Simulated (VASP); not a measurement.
# Al8N in VASP: settings compared, part 2 of 2

VASP 6.6.1. Earlier steps stand in the parts before.

**3. Single point, PBE**

The input, INCAR:

```
SYSTEM = Al8N
ALGO = Normal
DIPOL = 0.5 0.5 0.414
EDIFF = 1E-6
ENCUT = 520
GGA = PE
IDIPOL = 3
ISIF = 2
ISMEAR = 0
LASPH = .TRUE.
LCHARG = .FALSE.
LDIPOL = .TRUE.
LREAL = .FALSE.
LWAVE = .FALSE.
NBANDS = 24
NELM = 60
PREC = Accurate
SIGMA = 0.1
```

The input, KPOINTS:

```
k-points
0
G
  9 9 1
  0 0 0
```

The input, POSCAR:

```
Al8N
1.0
    2.8535431553      0.0000000000      0.0000000000
   -1.4267715776      2.4712408633      0.0000000000
    0.0000000000      0.0000000000     31.9749291745
Al N
8 1
Direct
    0.3333333333      0.6666666666      0.1250980097
    0.0000000000      0.0000000000      0.1984481219
    0.6666666667      0.3333333334      0.2717982342
    0.0000000000      0.0000000000      0.3451483464
    0.3333333333      0.6666666666      0.4179223923
    0.0000000000      0.0000000000      0.4916598226
    0.6666666667      0.3333333334      0.5654146322
    0.0000000000      0.0000000000      0.6403432221
    0.0000000000      0.5000000000      0.6701342639
```

Potentials or basis: VASP PAW PBE potentials, release 64 (Al, N).

Started as:

```console
$ cat potpaw_PBE.64/Al/POTCAR potpaw_PBE.64/N/POTCAR > POTCAR
$ mpirun -np 1 vasp_std > vasp.out
```

Run time: 4.3 min. Hardware: 1 thread of Intel Xeon Platinum 8488C (Sapphire Rapids), shared host; peak memory 0.42 GiB.

It converged, with:

```
Free energy            : -36.2784 eV
Largest force          : 0.225 eV/Å
Band gap on the k mesh : zero (an odd number of electrons rules out a gap without spin polarisation)
```

Forces on the atoms (eV/Å):
```
Al   0.004  0.002 -0.059
Al   0.000  0.000  0.008
Al  -0.005 -0.003 -0.041
Al   0.002  0.001 -0.060
Al  -0.031 -0.018  0.176
Al   0.001  0.001 -0.107
Al   0.022  0.013 -0.160
Al   0.015  0.009  0.225
N   -0.009 -0.005  0.017
```

Levels at points of the mesh, in eV from the Fermi level:
```tsv
k point	band 10	band 11	band 12	band 13	band 14	band 15	band 16	band 17	band 18	band 19
(0.00, 0.00, 0.00)	-3.26	-1.85	-0.38	-0.34	1.26	1.34	2.87	4.08	5.21	6.40
```

**4. Single point, PBE**

The input, INCAR:

```
SYSTEM = Al8N
PREC = Accurate
ENCUT = 520
EDIFF = 1E-6
ISMEAR = 0
SIGMA = 0.1
LREAL = .FALSE.
LASPH = .TRUE.
NELM = 100
ALGO = Normal
ISIF = 2
LWAVE = .FALSE.
LCHARG = .TRUE.
LDIPOL = .TRUE.
IDIPOL = 3
DIPOL = 0.5 0.5 0.416
GGA = PE
LELF = .TRUE.
LVHAR = .TRUE.
LVACPOTAV = .TRUE.
NBANDS = 24
```

The input, KPOINTS:

```
regular mesh
0
G
  9 9 1
  0 0 0
```

The input, POSCAR:

```
Al8N
1.0
    2.8535431553      0.0000000000      0.0000000000
   -1.4267715776      2.4712408633      0.0000000000
    0.0000000000      0.0000000000     31.9749291745
Al N
8 1
Direct
    0.3333333334      0.6666666667      0.1250980097
    0.0000000000      0.0000000000      0.1984481219
    0.6666666666      0.3333333333      0.2717982342
    0.0000000000      0.0000000000      0.3451483464
    0.3333333334      0.6666666667      0.4179223923
    0.0000000000      0.0000000000      0.4916598226
    0.6666666666      0.3333333333      0.5654146322
    0.0000000000      0.0000000000      0.6403432221
    0.1666666667      0.3333333333      0.6894565462
```

Started as:

```console
$ cat potpaw_PBE.64/Al/POTCAR potpaw_PBE.64/N/POTCAR > POTCAR
$ mpirun -np 1 vasp_std > vasp.out
```

It took 4.4 min on 1 thread of Intel Xeon Platinum 8488C (Sapphire Rapids), shared host; peak memory 0.41 GiB.

It converged, with:

```
Free energy            : -34.4477 eV
Largest force          : 1.743 eV/Å
Band gap on the k mesh : zero (an odd number of electrons rules out a gap without spin polarisation)
```

Forces on the atoms (eV/Å):
```
Al   0.000 -0.002 -0.083
Al   0.000  0.009  0.046
Al   0.000  0.003  0.028
Al   0.000  0.012 -0.050
Al   0.000  0.000  0.170
Al   0.000 -0.022 -0.080
Al   0.000 -0.014  0.167
Al   0.000 -1.727 -0.239
N    0.000  1.741  0.041
```

Levels at points of the mesh, in eV from the Fermi level:
| k point | band 11 | band 12 | band 13 | band 14 | band 15 | band 16 | band 17 | band 18 |
| --- | --- | --- | --- | --- | --- | --- | --- | --- |
| (0.00, 0.00, 0.00) | -2.24 | -0.90 | 0.53 | 1.12 | 1.20 | 2.30 | 3.65 | 4.72 |

**5. Single point, PBE**

The input, INCAR:

```
SYSTEM = Al8N
ALGO = Normal ; DIPOL = 0.5 0.5 0.416
EDIFF = 1E-6 ; ENCUT = 520
GGA = PE ; IDIPOL = 3
ISIF = 2 ; ISMEAR = 0
LASPH = .TRUE. ; LCHARG = .FALSE.
LDIPOL = .TRUE. ; LREAL = .FALSE.
LWAVE = .FALSE. ; NBANDS = 24
NELM = 60 ; PREC = Accurate
SIGMA = 0.1
```

The input, KPOINTS:

```
k-points
0
G
  9 9 1
  0 0 0
```

The input, POSCAR:

```
Al8N
1.0
    2.8535431553      0.0000000000      0.0000000000
   -1.4267715776      2.4712408633      0.0000000000
    0.0000000000      0.0000000000     31.9749291745
Al N
8 1
Direct
    0.3333333333      0.6666666666      0.1250980097
    0.0000000000      0.0000000000      0.1984481219
    0.6666666667      0.3333333334      0.2717982342
    0.0000000000      0.0000000000      0.3451483464
    0.3333333333      0.6666666666      0.4179223923
    0.0000000000      0.0000000000      0.4916598226
    0.6666666667      0.3333333334      0.5654146322
    0.0000000000      0.0000000000      0.6403432221
    0.3333333333      0.1666666667      0.6894498896
```

Started as:

```console
$ cat potpaw_PBE.64/Al/POTCAR potpaw_PBE.64/N/POTCAR > POTCAR
$ mpirun -np 1 vasp_std > vasp.out
```

Run time: 4.2 min. Hardware: 1 thread of Intel Xeon Platinum 8488C (Sapphire Rapids), shared host; peak memory 0.41 GiB.

The run converged. Its results:

- Free energy: -34.4112 eV
- Largest force: 1.757 eV/Å
- Band gap on the k mesh: zero (an odd number of electrons rules out a gap without spin polarisation)

Forces on the atoms (eV/Å):
```
Al  -0.001 -0.001 -0.084
Al   0.009  0.005  0.045
Al  -0.013 -0.007  0.022
Al   0.011  0.006 -0.037
Al   0.001  0.001  0.156
Al  -0.022 -0.012 -0.074
Al   0.107  0.062  0.141
Al  -1.510 -0.872 -0.212
N    1.418  0.819  0.043
```

Levels at points of the mesh, in eV from the Fermi level:
```
           k point  band 12  band 13  band 14  band 15  band 16  band 17
(0.00, 0.00, 0.00)    -0.90     0.53     1.12     1.19     2.29     3.64
```

**6. Single point, PBE+D4**

The input, INCAR:

```
SYSTEM = Al8N
PREC = Accurate
ENCUT = 520
EDIFF = 1E-6
ISMEAR = 1
SIGMA = 0.1
LREAL = .False.
LASPH = .True.
NELM = 120
ALGO = Normal
ISIF = 2
LWAVE = .False.
LCHARG = .False.
LDIPOL = .True.
IDIPOL = 3
DIPOL = 0.5 0.5 0.414
GGA = PE
IVDW = 13
NBANDS = 24
GGA_COMPAT = .False.
NELMDL = -8
```

The input, KPOINTS:

```
Automatic mesh
0
Gamma
  9 9 1
  0 0 0
```

POSCAR, as its differences from that of step 5:

```diff
@@ -16,2 +16,2 @@
     0.0000000000      0.0000000000      0.6403432221
-    0.3333333333      0.1666666667      0.6894498896
+    0.0000000000      0.5000000000      0.6701342639
```

Potentials or basis: VASP PAW PBE potentials, release 64 (Al, N).

Started as:

```console
$ cat potpaw_PBE.64/Al/POTCAR potpaw_PBE.64/N/POTCAR > POTCAR
$ mpirun -np 1 vasp_std > vasp.out
```

OUTCAR:

```text
SYSTEM = Al8N
   PREC = Accurate
   ENCUT = 520
   EDIFF = 1E-6
   ISMEAR = 1
   LREAL = .False.
   LASPH = .True.
   NELM = 120
   ISIF = 2
   GGA = PE
   IVDW = 13
   NELMDL = -8

 ion  position               nearest neighbor table
   1  0.333  0.667  0.125-   2 2.87   2 2.87   2 2.87
   2  0.000  0.000  0.198-   1 2.87   1 2.87   1 2.87   3 2.87   3 2.87   3 2.87
   3  0.667  0.333  0.272-   4 2.87   4 2.87   4 2.87   2 2.87   2 2.87   2 2.87
   4  0.000  0.000  0.345-   5 2.85   5 2.85   5 2.85   3 2.87   3 2.87   3 2.87
[... 877 lines left out ...]
  Total      -1.03873     3.71951    -0.64852    -4.12076     0.07357     0.12743
  in kB      -7.38081    26.42940    -4.60811   -29.28050     0.52279     0.90550
  external pressure =        4.81 kB  Pullay stress =        0.00 kB

 VOLUME and BASIS-vectors are now :
 -----------------------------------------------------------------------------
  energy-cutoff  :      520.00
  volume of cell :      225.48
      direct lattice vectors                 reciprocal lattice vectors
     2.853543155  0.000000000  0.000000000     0.350441520  0.202327506  0.000000000
    -1.426771578  2.471240863  0.000000000     0.000000000  0.404655012  0.000000000
     0.000000000  0.000000000 31.974929175     0.000000000  0.000000000  0.031274502

 POSITION                                       TOTAL-FORCE (eV/Angst)
 -----------------------------------------------------------------------------------
      0.00000      1.64749      4.00000         0.004513      0.002606      0.042401
      0.00000      0.00000      6.34536         0.000793      0.000458      0.034377
      1.42677      0.82375      8.69073        -0.005537     -0.003197     -0.049203
      0.00000      0.00000     11.03609         0.001895      0.001094     -0.055598
      0.00000      1.64749     13.36304        -0.033336     -0.019247      0.180258
      0.00000      0.00000     15.72079         0.000992      0.000573     -0.105400
      1.42677      0.82375     18.07909         0.024171      0.013955     -0.161855
      0.00000      0.00000     20.47493         0.015450      0.008920      0.203228
     -0.71339      1.23562     21.42750        -0.008942     -0.005163     -0.088209
 -----------------------------------------------------------------------------------
    total drift:                                0.000152      0.000088     -0.000132

  FREE ENERGIE OF THE ION-ELECTRON SYSTEM (eV)
  ---------------------------------------------------
  free  energy   TOTEN  =       -38.9277254983 eV

  energy  without entropy=      -38.9282295232  energy(sigma->0) =      -38.92789351

 vacuum level on the upper side and lower side of the slab        10.189         6.310
```

stdout:

```text
POSCAR found type information on POSCAR AlN
 POSCAR found :  2 types and       9 ions
 scaLAPACK will be used
 LDA part: xc-table for (Slater+PW92), standard interpolation
 POSCAR, INCAR and KPOINTS ok, starting setup
 FFT: planning ... GRIDC
 FFT: planning ... GRID_SOFT
 FFT: planning ... GRID
 WAVECAR not read
 entering main loop
```

It took 6.6 min on 1 thread of Intel Xeon 8481C, shared host; peak memory 0.42 GiB.

Results:

```yaml
Free_energy: -38.9277 eV
Largest_force: 0.204 eV/Å
Band_gap_on_the_k_mesh: zero (an odd number of electrons rules out a gap without spin polarisation)
Dispersion_energy_per_atom: -0.296 eV
```

Forces in eV/Å, atoms in the order of the input:
```
Al   0.005  0.003  0.042
Al   0.001  0.000  0.034
Al  -0.006 -0.003 -0.049
Al   0.002  0.001 -0.056
Al  -0.033 -0.019  0.180
Al   0.001  0.001 -0.105
Al   0.024  0.014 -0.162
Al   0.015  0.009  0.203
N   -0.009 -0.005 -0.088
```

**7. Summary**

```csv
task,level,cell,smearing,atoms held fixed (from 0),atoms held along some axes (from 0),gap on the mesh (eV),largest force (eV/Å)
relaxation of the atoms,PBE,"atoms relaxed from a = 2.854, b = 2.854, c = 31.975 Å, angles 90.0, 90.0, 120.0°, 9 atoms, atomic positions A",gaussian 0.1 eV,"[0, 1, 2, 3, 4, 5, 6, 7]",atom 8 along a and b,-,-
single point,PBE,"a = 2.854, b = 2.854, c = 31.975 Å, angles 90.0, 90.0, 120.0°, 9 atoms, atomic positions B",gaussian 0.1 eV,-,-,none,0.23
single point,PBE,"a = 2.854, b = 2.854, c = 31.975 Å, angles 90.0, 90.0, 120.0°, 9 atoms, atomic positions C",gaussian 0.1 eV,-,-,none,1.74
single point,PBE,"a = 2.854, b = 2.854, c = 31.975 Å, angles 90.0, 90.0, 120.0°, 9 atoms, atomic positions D",gaussian 0.1 eV,-,-,none,1.76
single point,PBE+D4,"a = 2.854, b = 2.854, c = 31.975 Å, angles 90.0, 90.0, 120.0°, 9 atoms, atomic positions B",methfessel-paxton 0.1 eV,-,-,none,0.20
```

Alike in all rows: potentials or basis VASP PAW PBE potentials, release 64 (Al, N); no spin polarisation; k mesh 9 × 9 × 1; cutoff (eV) 520.

Caveats: the highest band is partly filled, so the run has too few bands (at least some runs).

Total energies depend on the potentials used, so only differences within one code and one set of settings carry meaning.
